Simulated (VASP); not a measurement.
# PaS: relaxation of shape and atoms at fixed volume with PBE+U

The system is PaS.

```
CELL_PARAMETERS angstrom
3.73242 0.00000 0.00000
-1.86621 3.23237 0.00000
0.00000 0.00000 3.90967
ATOMIC_POSITIONS crystal
Pa 0.00000 0.00000 0.00000
S 0.66667 0.33333 0.50000
```

| Quantity | Value |
| --- | --- |
| Program | VASP 6.6.1 |
| Task | relaxation of shape and atoms at fixed volume |
| Functional | PBE |
| Potentials or basis | VASP PAW PBE potentials, release 64 (Pa, S) |
| Cutoff | 600 eV |
| k mesh | 10 × 10 × 8 |
| Occupations | gaussian, width 0.05 eV |
| Spin | collinear spin |
| Starting moments | [1.03, -0.01] μB |
| Hubbard terms | Pa f U = 3.0 eV |
| Dipole correction | no |
| Further INCAR settings | ALGO = Normal; EDIFF = 1e-06; IBRION = 2; EDIFFG = -0.01; NSW = 60; ISIF = 4 |

| Quantity | Value |
| --- | --- |
| Energy gained by relaxing | 0.2 meV/atom |
| Ionic steps | 3 |
| Pressure after relaxing | -8.1 GPa |
| Net moment | 0.00 μB per cell |
| Valence electrons inside the program's atomic spheres | Pa 10.40; S 3.71 |

Step by step:
```tsv
step	energy change (eV)	largest force (eV/Å)	pressure (GPa)	volume (Å³)
1	0.0000	0.0000	-8.07	47.17
2	-0.0002	0.0000	-8.03	47.17
3	-0.0003	0.0000	-8.06	47.17
```

Final structure:
```
Pa S
1.0
     3.72445    0.00000    0.00000
    -1.86223    3.22547    0.00000
     0.00000    0.00000    3.92641
Pa S
1 1
Direct
  0.00000 0.00000 0.00000
  0.66667 0.33333 0.50000
```

Levels at points of the mesh, in eV from the Fermi level:
Spin up:
```csv
k point,band 6,band 7,band 8,band 9,band 10,band 11,band 12,band 13,band 14
"(0.00, 0.00, 0.00)",-3.78,-3.78,-3.64,-2.78,-0.74,0.49,0.49,0.57,0.57
"(0.50, 0.00, 0.00)",-6.37,-5.13,-3.52,-2.22,0.27,0.43,0.50,0.93,1.03
"(0.00, 0.00, 0.50)",-6.94,-3.79,-3.79,-0.47,0.10,0.24,0.24,0.86,0.86
"(0.50, 0.00, 0.50)",-5.45,-5.09,-4.70,-0.01,0.13,0.56,0.60,1.00,1.02
```
Spin down:
```csv
k point,band 7,band 8,band 9,band 10,band 11,band 12,band 13,band 14
"(0.00, 0.00, 0.00)",-3.78,-3.64,-2.78,-0.74,0.49,0.49,0.57,0.57
"(0.50, 0.00, 0.00)",-5.13,-3.52,-2.22,0.27,0.42,0.50,0.93,1.03
"(0.00, 0.00, 0.50)",-3.79,-3.79,-0.47,0.10,0.24,0.24,0.86,0.86
"(0.50, 0.00, 0.50)",-5.09,-4.70,-0.01,0.13,0.56,0.60,0.99,1.02
```

Eigenvalues of the final occupation matrices:
```
    site  spin  trace                         eigenvalues
site 1 f     1   0.53  0.03 0.03 0.04 0.09 0.09 0.10 0.14
site 1 f     2   0.53  0.03 0.03 0.04 0.09 0.09 0.10 0.14
```

Wall time 6.9 min on 1 thread of AMD EPYC 9R45 96-Core Processor (Zen 5) (shared host), peak memory 0.26 GiB.

Caveat: spin-orbit coupling is left out, which moves the levels of the heavy elements.
